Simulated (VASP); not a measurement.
# ErSc2Sb3 (P-3m1) in VASP: notebook

ErSc2Sb3 is run at these levels: PBE; tasks: relaxation of cell and atoms, single point.

Program: VASP 6.6.1. These are calculated values, not measurements. Logs are shortened: lines on timing, memory, paths and dates and some standing lists are left out, and cuts for length are marked.

## (1) The cell of the first run

The structure is trigonal, space group P-3m1 (No. 164). Conventional cell: a = 4.964 Å, b = 4.964 Å, c = 8.312 Å, α = 90.00°, β = 90.00°, γ = 120.00°. Er (site symmetry -3m) has 8 Sb at 3.36 to 4.16 Å within 4.4 Å. Sc (site symmetry 3m) has 7 Sb at 2.91 to 3.43 Å and 3 Sc at 3.05 Å within 3.8 Å. Sb (site symmetry 3m) has 4 Sc at 2.91 to 3.43 Å and 3 Er at 3.36 Å and 3 Sb at 3.74 Å within 3.8 Å. Within 3.8 Å of Sb (site symmetry -3m) lie 6 Sc at 2.91 Å and 6 Sb at 3.74 Å.

The cell was generated, and may not be a known phase.

## (2) Relaxation of cell and atoms, PBE

INCAR

```
SYSTEM = ErSc2Sb3
  ALGO = Normal
  EDIFF = 1E-7
  EDIFFG = -0.08
  ENCUT = 500
  GGA = PE
  GGA_COMPAT = .FALSE.
  IBRION = 2
  ISIF = 3
  ISMEAR = 0
  LASPH = .TRUE.
  LCHARG = .FALSE.
  LMAXMIX = 6
  LREAL = .FALSE.
  LWAVE = .FALSE.
  NELM = 200
  NELMIN = 4
  NSW = 36
  PREC = Accurate
  SIGMA = 0.2
```

KPOINTS

```
k-points
0
G
  4 4 2
  0 0 0
```

POSCAR

```
ErSc2Sb3
1.0
    4.9644473000      0.0000000000      0.0000000000
   -2.4822236500      4.2993374800      0.0000000000
    0.0000000000      0.0000000000      8.3122108700
Er Sc Sb
1 2 3
Direct
    0.0000000000      0.0000000000      0.0000000000
    0.3333333300      0.6666666700      0.5622479000
    0.6666666700      0.3333333300      0.4377521000
    0.3333333300      0.6666666700      0.2118790200
    0.6666666700      0.3333333300      0.7881209800
    0.0000000000      0.0000000000      0.5000000000
```

Potentials or basis: VASP PAW PBE potentials, release 64 (Er_3, Sc_sv, Sb), 4f in core.

Run with:

```console
> cat potpaw_PBE.64/Er_3/POTCAR potpaw_PBE.64/Sc_sv/POTCAR potpaw_PBE.64/Sb/POTCAR > POTCAR
> mpirun -np 1 vasp_std > vasp.out
```

OUTCAR:

```text
SYSTEM = ErSc2Sb3
   EDIFF = 1E-7
   EDIFFG = -0.08
   ENCUT = 500
   GGA = PE
   IBRION = 2
   ISIF = 3
   ISMEAR = 0
   LASPH = .TRUE.
   LREAL = .FALSE.
   NELM = 200
   NELMIN = 4
   NSW = 36
   PREC = Accurate

 ion  position               nearest neighbor table
   1  0.000  0.000  0.000-   4 3.36   5 3.36   5 3.36   4 3.36   5 3.36   4 3.36
   2  0.333  0.667  0.562-   4 2.91   6 2.91   6 2.91   6 2.91   3 3.05   3 3.05   3 3.05   5 3.43
                             5 3.43   5 3.43
   3  0.667  0.333  0.438-   5 2.91   6 2.91   6 2.91   6 2.91   2 3.05   2 3.05   2 3.05   4 3.43
                             4 3.43   4 3.43
   4  0.333  0.667  0.212-   2 2.91   1 3.36   1 3.36   1 3.36   3 3.43   3 3.43   3 3.43   6 3.74
                             6 3.74   6 3.74
   5  0.667  0.333  0.788-   3 2.91   1 3.36   1 3.36   1 3.36   2 3.43   2 3.43   2 3.43   6 3.74
                             6 3.74   6 3.74
   6  0.000  0.000  0.500-   2 2.91   3 2.91   3 2.91   2 2.91   3 2.91   2 2.91   4 3.74   5 3.74
                             5 3.74   4 3.74   4 3.74   5 3.74

  LATTYP: Found a hexagonal cell.
 ALAT       =     4.9644473000
 C/A-ratio  =     1.6743476902

  Lattice vectors:

 A1 = (   4.9644473000,   0.0000000000,   0.0000000000)
 A2 = (  -2.4822236500,   4.2993374800,   0.0000000000)
 A3 = (   0.0000000000,   0.0000000000,   8.3122108700)

Analysis of symmetry for initial positions (statically):
=====================================================================
 Subroutine PRICEL returns:
 Original cell was already a primitive cell.

 Routine SETGRP: Setting up the symmetry group for a
 hexagonal supercell.

 Subroutine GETGRP returns: Found 12 space group operations
 (whereof 12 operations were pure point group operations)
 out of a pool of 24 trial point group operations.

The static configuration has the point symmetry D_3d.

Analysis of symmetry for dynamics (positions and initial velocities):
=====================================================================
 Subroutine PRICEL returns:
 Original cell was already a primitive cell.

 Routine SETGRP: Setting up the symmetry group for a
 hexagonal supercell.

 Subroutine GETGRP returns: Found 12 space group operations
 (whereof 12 operations were pure point group operations)
 out of a pool of 24 trial point group operations.

The dynamic configuration has the point symmetry D_3d.

 Subroutine INISYM returns: Found 12 space group operations
 (whereof 12 operations are pure point group operations),
 and found     1 'primitive' translations

----------------------------------------------------------------------------------------

                                     Primitive cell

  volume of cell :     177.4145

  direct lattice vectors                    reciprocal lattice vectors
     4.964447300  0.000000000  0.000000000     0.201432292  0.116296988  0.000000000
    -2.482223650  4.299337480  0.000000000     0.000000000  0.232593976  0.000000000
     0.000000000  0.000000000  8.312210870     0.000000000  0.000000000  0.120304936

  length of vectors
     4.964447300  4.964447302  8.312210870     0.232593976  0.232593976  0.120304936

  position of ions in fractional coordinates (direct lattice)
     0.000000000  0.000000000  0.000000000
     0.333333330  0.666666670  0.562247900
     0.666666670  0.333333330  0.437752100
     0.333333330  0.666666670  0.211879020
     0.666666670  0.333333330  0.788120980
     0.000000000  0.000000000  0.500000000

  ion indices of the primitive-cell ions
   primitive index   ion index
                 1           1
                 2           2
                 3           3
                 4           4
                 5           5
                 6           6

----------------------------------------------------------------------------------------

 KPOINTS: k-points

Automatic generation of k-mesh.
 Grid dimensions read from file:
 generate k-points for:    4    4    2

 Generating k-lattice:

  Cartesian coordinates                     Fractional coordinates (reciprocal lattice)
     0.050358073  0.029074247  0.000000000     0.250000000  0.000000000  0.000000000
     0.000000000  0.058148494  0.000000000     0.000000000  0.250000000  0.000000000
     0.000000000  0.000000000  0.060152468     0.000000000  0.000000000  0.500000000

  Length of vectors
     0.058148494  0.058148494  0.060152468

  Shift w.r.t. Gamma in fractional coordinates (k-lattice)
     0.000000000  0.000000000  0.000000000

 Subroutine IBZKPT returns following result:
 ===========================================

 Found      8 irreducible k-points:

 Following reciprocal coordinates:
            Coordinates               Weight
  0.000000  0.000000  0.000000      1.000000
  0.250000 -0.000000  0.000000      6.000000
  0.500000 -0.000000  0.000000      3.000000
  0.250000  0.250000  0.000000      6.000000
  0.000000  0.000000  0.500000      1.000000
  0.250000 -0.000000  0.500000      6.000000
  0.500000 -0.000000  0.500000      3.000000
  0.250000  0.250000  0.500000      6.000000
   k-points           NKPTS =      8   k-points in BZ     NKDIM =      8   number of bands    NBANDS=     27
   number of dos      NEDOS =    301   number of ions     NIONS =      6
   total plane-waves  NPLWV =  82944
   dimension x,y,z NGX =    36 NGY =   36 NGZ =   64
   dimension x,y,z NGXF=    72 NGYF=   72 NGZF=  128
   ions per type =               1   2   3
   NGX,Y,Z   is equivalent  to a cutoff of  12.06, 12.06, 12.80 a.u.
   NGXF,Y,Z  is equivalent  to a cutoff of  24.11, 24.11, 25.60 a.u.
 SYSTEM =  ErSc2Sb3
   PREC   = accura    normal or accurate (medium, high low for compatibility)
   ISTART =      0    job   : 0-new  1-cont  2-samecut
   ICHARG =      2    charge: 1-file 2-atom 10-const
   ISPIN  =      1    spin polarized calculation?
   LNONCOLLINEAR =      F non collinear calculations
   LSORBIT =      F    spin-orbit coupling
   LASPH  =      T    aspherical Exc in radial PAW
   ENCUT  =  500.0 eV  36.75 Ry    6.06 a.u.   9.05  9.05 15.16*2*pi/ulx,y,z
   NELM   =    200;   NELMIN=  4; NELMDL= -5     # of ELM steps
   EDIFF  = 0.1E-06   stopping-criterion for ELM
   LREAL  =      F    real-space projection
   EDIFFG = -.8E-01   stopping-criterion for IOM
   NSW    =     36    number of steps for IOM
   IBRION =      2    ionic relax: 0-MD 1-quasi-New 2-CG
   NFREE  =      1    steps in history (QN), initial steepest desc. (CG)
   ISIF   =      3    stress and relaxation
   ISYM   =      2    0-nonsym 1-usesym 2-fastsym
   POTIM  = 0.5000    time-step for ionic-motion
   TEBEG  =    0.0;   TEEND  =   0.0 temperature during run
   PSTRESS=    0.0 pullay stress
   NELECT =      46.0000    total number of electrons
   NUPDOWN=      -1.0000    fix difference up-down
   EMIN   =  10.00;   EMAX   =-10.00  energy-range for DOS
   EFERMI =   0.00;   METHOD = LEGACY
   ISMEAR =     0;   SIGMA  =   0.20  broadening in eV -4-tet -1-fermi 0-gaus
   EFERMI_NEDOS =   21; number of points for ismear=-14 and -15
   IALGO  =     38    algorithm
   IMIX   =      4    mixing-type and parameters
     AMIX     =   0.40;   BMIX     =  1.00
     AMIX_MAG =   1.60;   BMIX_MAG =  1.00
  volume/ion in A,a.u.               =      29.57       199.54
  Fermi-wavevector in a.u.,A,eV,Ry     =   1.043913  1.972710 14.827017  1.089755
  Thomas-Fermi vector in A             =   2.178643
   LORBIT       =      0    0 simple, 1 ext, 2 COOP (PROOUT), +10 PAW based schemes
   GGA     = PE    functional components
   LHFCALC =     F    Hartree Fock is set to
   AEXX    =    0.0000 exact exchange contribution
   IVDW    =     0    specifies the selected vdW correction
   LEPSILON=     F    determine dielectric tensor
   LRPA    =     F    only Hartree local field effects (RPA)
 conjugate gradient relaxation of ions
 non-spin polarized calculation
 Gauss-broadening in eV      SIGMA  =   0.20
  energy-cutoff  :      500.00
  volume of cell :      177.41
 maximum number of plane-waves:      4526
   NGX = 19   NGY = 19   NGZ = 31

--------------------------------------- Ionic step        1  -------------------------------------------

 number of electron      46.0000000 magnetization

 Free energy of the ion-electron system (eV)
  ---------------------------------------------------
  ext. energy  EPLUGINS =         0.00000000
  ---------------------------------------------------
  free energy    TOTEN  =       -32.38864206 eV

  energy without entropy =      -32.29984709  energy(sigma->0) =      -32.34424458

------------------------ aborting loop because EDIFF is reached ----------------------------------------

  FORCE on cell =-STRESS in cart. coord.  units (eV):
  Direction    XX          YY          ZZ          XY          YZ          ZX
  --------------------------------------------------------------------------------------
  -------------------------------------------------------------------------------------
  Total       -2.7380459     -2.7380459     -2.2955422      0.0000000      0.0000000      0.0000000
  in kB      -24.7264812    -24.7264812    -20.7303615      0.0000000      0.0000000      0.0000000
  external PRESSURE =     -23.3944413 kB  Pullay stress =       0.0000000 kB
[... 101 lines left out ...]
  FREE ENERGIE OF THE ION-ELECTRON SYSTEM (eV)
  ---------------------------------------------------
  free  energy   TOTEN  =       -32.7900295314 eV

  energy  without entropy=      -32.6906520364  energy(sigma->0) =      -32.74034078

 E-fermi :   6.1583     XC(G=0): -10.0682

 val. band max:        6.0202400250   @ k =   0.0000   0.0000   0.5000
 cond. band min:       6.4308210818   @ k =   0.5000  -0.0000   0.5000
 fundamental gap:      0.4105810568
 Fermi energy:         6.1582740518

 k-point     1 :       0.0000    0.0000    0.0000
  band No.  band energies     occupation
      1     -43.8537      2.00000
      2     -43.8526      2.00000
      3     -22.5167      2.00000
      4     -22.5010      2.00000
      5     -22.4874      2.00000
      6     -22.4874      2.00000
[... 229 lines left out ...]
     26       7.5842      0.00000
     27       7.6238      0.00000

[... ionic steps 4 to 28 ...]

--------------------------------------- Ionic step       29  -------------------------------------------

 number of electron      46.0000009 magnetization

------------------------ aborting loop because EDIFF is reached ----------------------------------------

  FORCE on cell =-STRESS in cart. coord.  units (eV):
  Direction    XX          YY          ZZ          XY          YZ          ZX
  --------------------------------------------------------------------------------------
  -------------------------------------------------------------------------------------
  Total       -0.2772360     -0.2772360     -0.1079954     -0.0000000      0.0000000      0.0000000
  in kB       -2.7556016     -2.7556016     -1.0734261     -0.0000000      0.0000000      0.0000000
  external PRESSURE =      -2.1948764 kB  Pullay stress =       0.0000000 kB
[... 65 lines left out ...]
  energy  without entropy=      -35.2642819378  energy(sigma->0) =      -35.26905844

--------------------------------------- Ionic step       31  -------------------------------------------

 number of electron      46.0000008 magnetization

 Free energy of the ion-electron system (eV)
  ---------------------------------------------------
  ext. energy  EPLUGINS =         0.00000000
  ---------------------------------------------------
  free energy    TOTEN  =       -35.27519471 eV

  energy without entropy =      -35.26555803  energy(sigma->0) =      -35.27037637

 E-fermi :   5.5017     XC(G=0):  -9.9092

 val. band max:        5.3108616217   @ k =   0.0000   0.0000   0.5000
 cond. band min:       5.7449171634   @ k =   0.2500  -0.0000   0.5000
 fundamental gap:      0.4340555417
 Fermi energy:         5.5017256085

 k-point     1 :       0.0000    0.0000    0.0000
  band No.  band energies     occupation
      1     -44.3530      2.00000
      2     -44.3517      2.00000
      3     -23.0016      2.00000
      4     -22.9824      2.00000
      5     -22.9672      2.00000
      6     -22.9672      2.00000
[... 262 lines left out ...]
  FREE ENERGIE OF THE ION-ELECTRON SYSTEM (eV)
  ---------------------------------------------------
  free  energy   TOTEN  =       -35.2751947072 eV

  energy  without entropy=      -35.2655580253  energy(sigma->0) =      -35.27037637

 reached required accuracy - stopping structural energy minimisation
```

Run time: 25 min. Hardware: 1 thread of Intel Xeon Platinum 8259CL at 2.50GHz (Skylake/Cascade Lake), shared host; peak memory 0.32 GiB.

What came out:

```yaml
Free_energy: -35.2752 eV
Relaxed_volume: 26.72 Å³/atom
Relaxed_cell: a = 4.246 Å, b = 4.246 Å, c = 10.270 Å, α = 90.00°, β = 90.00°, γ = 120.00°
Space_group_after_relaxing_to_0.1_Å: P-3m1 (No. 164)
Energy_gained_by_relaxing: 481.1 meV/atom
Ionic_steps: 31
Pressure_after_relaxing: 0.1 GPa
Largest_force_after_relaxing: 0.046 eV/Å
Band_gap_on_the_k_mesh: zero (bands 23 and 24 overlap by 1.37 eV)
```

Forces on the atoms (eV/Å):
```
Er   0.000  0.000  0.000
Sc   0.000  0.000 -0.046
Sc   0.000  0.000  0.046
Sb   0.000  0.000 -0.031
Sb   0.000  0.000  0.031
Sb   0.000  0.000  0.000
```

Step by step:
| step | energy change (eV) | largest force (eV/Å) | pressure (GPa) | volume (Å³) |
| --- | --- | --- | --- | --- |
| 1 | 0.0000 | 1.3000 | -2.34 | 177.41 |
| 2 | -0.2904 | 1.5254 | 0.20 | 166.56 |
| 3 | -0.4014 | 1.9625 | 5.11 | 152.54 |
| 4 | -0.5129 | 1.9361 | 5.17 | 151.44 |
| 5 | -0.8101 | 1.7795 | 5.51 | 148.15 |
| 6 | -1.2485 | 1.4958 | 7.14 | 141.72 |
| 7 | -0.6237 | 0.8654 | 15.94 | 129.40 |
| 8 | -1.3070 | 1.1565 | 8.46 | 138.84 |
| 9 | -1.7387 | 0.6163 | 2.41 | 148.34 |
| 10 | -1.8150 | 0.3141 | -0.97 | 155.57 |
| 11 | -1.8154 | 0.3329 | -0.76 | 155.05 |
| 12 | -1.8680 | 0.2652 | -0.63 | 155.13 |
| 13 | -2.0117 | 0.0311 | -0.12 | 155.19 |
| 14 | -2.2622 | 0.6490 | 1.28 | 154.65 |
| 15 | -1.6449 | 2.6791 | 6.53 | 151.09 |
| 16 | -2.2716 | 1.1488 | 2.21 | 154.13 |
| 17 | -2.3147 | 1.2180 | 1.97 | 155.02 |
| 18 | -2.3937 | 1.4342 | 1.35 | 157.53 |
| 19 | -2.3595 | 1.7374 | 0.38 | 161.98 |
| 20 | -2.4018 | 1.5823 | 0.95 | 159.45 |
| 21 | -2.4750 | 1.4633 | 0.47 | 160.40 |
| 22 | -2.6463 | 1.0954 | -0.83 | 163.28 |
| 23 | -2.7644 | 0.3341 | -2.93 | 169.05 |
| 24 | -2.8437 | 0.3788 | -1.33 | 164.36 |
| 25 | -2.8511 | 0.4761 | -0.64 | 162.58 |
| 26 | -2.8661 | 0.3589 | -0.28 | 161.55 |
| 27 | -2.8763 | 0.1630 | 0.42 | 159.70 |
| 28 | -2.8812 | 0.1622 | 0.06 | 160.52 |
| 29 | -2.8824 | 0.1618 | -0.22 | 161.19 |
| 30 | -2.8852 | 0.1106 | -0.07 | 160.80 |
| 31 | -2.8866 | 0.0463 | 0.12 | 160.32 |

Final structure:
```cif
data_structure
_symmetry_space_group_name_H-M 'P 1'
_symmetry_Int_Tables_number 1
_cell_length_a 4.2456
_cell_length_b 4.2456
_cell_length_c 10.2697
_cell_angle_alpha 90.000
_cell_angle_beta 90.000
_cell_angle_gamma 120.000
_cell_volume 160.32
loop_
_atom_site_label
_atom_site_type_symbol
_atom_site_fract_x
_atom_site_fract_y
_atom_site_fract_z
_atom_site_occupancy
Er1 Er 0.00000 0.00000 0.00000 1
Sc1 Sc 0.33333 0.66667 0.66246 1
Sc2 Sc 0.66667 0.33333 0.33754 1
Sb1 Sb 0.33333 0.66667 0.17816 1
Sb2 Sb 0.66667 0.33333 0.82184 1
Sb3 Sb 0.00000 0.00000 0.50000 1
```

Caveat: the k points lie up to 0.43 Å⁻¹ apart in the final cell, too coarse for converged energies and pressures of a metal; a cell axis changed by over 15 % at a fixed basis, so the end point is rough; spin-orbit coupling is left out, which moves the levels of the heavy elements; the 4f electrons are frozen in the core, so they carry no moment and show no levels; the relaxation stopped at a loose force limit of 0.08 eV/Å, so its end isn't a converged minimum. Spin polarisation is off, so any magnetic state and its effect on volume and gap are missing.

## (3) Single point, PBE

INCAR

```
PREC = Accurate ; ENCUT = 500
EDIFF = 1E-6 ; ISMEAR = 0
SIGMA = 0.2 ; LREAL = False
LASPH = True ; NELM = 200
ALGO = Normal ; ISIF = 2
LWAVE = False ; LCHARG = False
GGA = PE ; NBANDS = 58
GGA_COMPAT = False ; LMAXMIX = 6
```

KPOINTS

```
regular mesh
0
Gamma
  6 6 1
```

POSCAR

```
ErSc2Sb3
1.0
    4.2256227649      0.0000000000      0.0000000000
   -2.1128113824      3.6594966612      0.0000000000
    0.0000000000      0.0000000000     20.6680921247
Er Sc Sb
2 4 6
Direct
    0.0000000000      0.0000000000      0.0000000000
    0.0000000000      0.0000000000      0.5000000000
    0.3333333333      0.6666666667      0.3310017334
    0.3333333333      0.6666666667      0.8310017334
    0.6666666667      0.3333333333      0.1689982666
    0.6666666667      0.3333333333      0.6689982666
    0.3333333333      0.6666666667      0.0886780817
    0.3333333333      0.6666666667      0.5886780817
    0.6666666667      0.3333333333      0.4113219183
    0.6666666667      0.3333333333      0.9113219183
    0.0000000000      1.0000000000      0.2500000000
    0.0000000000      0.0000000000      0.7500000000
```

Potentials or basis: VASP PAW PBE potentials, release 64 (Er_3, Sc_sv, Sb), 4f in core.

Run with:

```console
> cat potpaw_PBE.64/Er_3/POTCAR potpaw_PBE.64/Sc_sv/POTCAR potpaw_PBE.64/Sb/POTCAR > POTCAR
> mpirun -np 1 vasp_std > vasp.out
```

Wall time 5.2 min (1 thread of Intel Xeon Platinum 8259CL at 2.50GHz (Skylake/Cascade Lake), shared host); peak memory 0.47 GiB.

The run converged. Its results:

* Free energy: -70.6631 eV
* Pressure: 0.3 GPa
* Largest force: 0.032 eV/Å
* Band gap on the k mesh: zero (bands 46 and 47 overlap by 1.34 eV)

Forces on the atoms (eV/Å):
```
Er   0.000  0.000  0.000
Er   0.000  0.000  0.000
Sc   0.000  0.000 -0.001
Sc   0.000  0.000 -0.001
Sc   0.000  0.000  0.001
Sc   0.000  0.000  0.001
Sb   0.000  0.000  0.032
Sb   0.000  0.000  0.032
Sb   0.000  0.000 -0.032
Sb   0.000  0.000 -0.032
Sb   0.000  0.000  0.000
Sb   0.000  0.000  0.000
```

Stress tensor (GPa, compression positive):
```
0.33 0.00 0.00
0.00 0.33 0.00
0.00 0.00 0.13
```

Levels at points of the mesh, in eV from the Fermi level:
| k point | band 44 | band 45 | band 46 | band 47 | band 48 | band 49 |
| --- | --- | --- | --- | --- | --- | --- |
| (0.00, 0.00, 0.00) | 0.89 | 0.89 | 0.92 | 1.05 | 1.05 | 1.08 |
| (0.50, 0.00, 0.00) | -1.00 | -0.82 | -0.78 | -0.42 | 0.50 | 0.59 |

Caveat: spin-orbit coupling is left out, which moves the levels of the heavy elements; the 4f electrons are frozen in the core, so they carry no moment and show no levels.

(Part 1 of 2 ends here.)

The gap in the log of VASP goes by the Fermi energy; the results here count the filled bands.